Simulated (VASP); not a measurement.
A run of VASP 6.6.1 is set up as follows.

File INCAR:

```
SYSTEM = ZnS
ALGO     = Normal         ! electronic algorithm
EDIFF    = 1E-6           ! SCF threshold, eV
ENCUT    = 500            ! plane-wave cutoff, eV
GGA      = PE             ! functional
GGA_COMPAT= .False.      
ISIF     = 2              ! what is computed and relaxed
ISMEAR   = 0              ! smearing method
LASPH    = .True.         ! aspherical terms in the spheres
LCHARG   = .False.        ! write CHGCAR
LREAL    = .False.        ! projectors in reciprocal space
LWAVE    = .False.        ! write WAVECAR
NBANDS   = 16             ! bands
NELM     = 120            ! most SCF steps
PREC     = Accurate       ! precision mode
SIGMA    = 0.02           ! smearing width, eV
```

KPOINTS

```
k-points
0
Gamma
  8 8 8
  0 0 0
```

Contents of POSCAR:

```
ZnS
1.0
    0.0000000000      2.8012102530      2.8012102530
    2.8012102530      0.0000000000      2.8012102530
    2.8012102530      2.8012102530      0.0000000000
Zn S
1 1
Direct
    0.2500000000      0.2500000000      0.2500000000
    0.0000000000      0.0000000000      0.0000000000
```

Potentials or basis: VASP PAW PBE potentials, release 64 (Zn, S).

Launch:

```console
$ cat potpaw_PBE.64/Zn/POTCAR potpaw_PBE.64/S/POTCAR > POTCAR
$ mpirun -np 1 vasp_std > vasp.out
```

Q: What does it give for the band gap on the k mesh?

A: 1.65 eV.

Q: Predict the pressure.

A: -4.9 GPa.

Caveat: the cell stands under tension.

The PBE single point behind this (2 atoms in its input) took 14 s of wall time on one MPI rank of Intel Xeon 8481C. The host was shared with other jobs, which can slow a run.
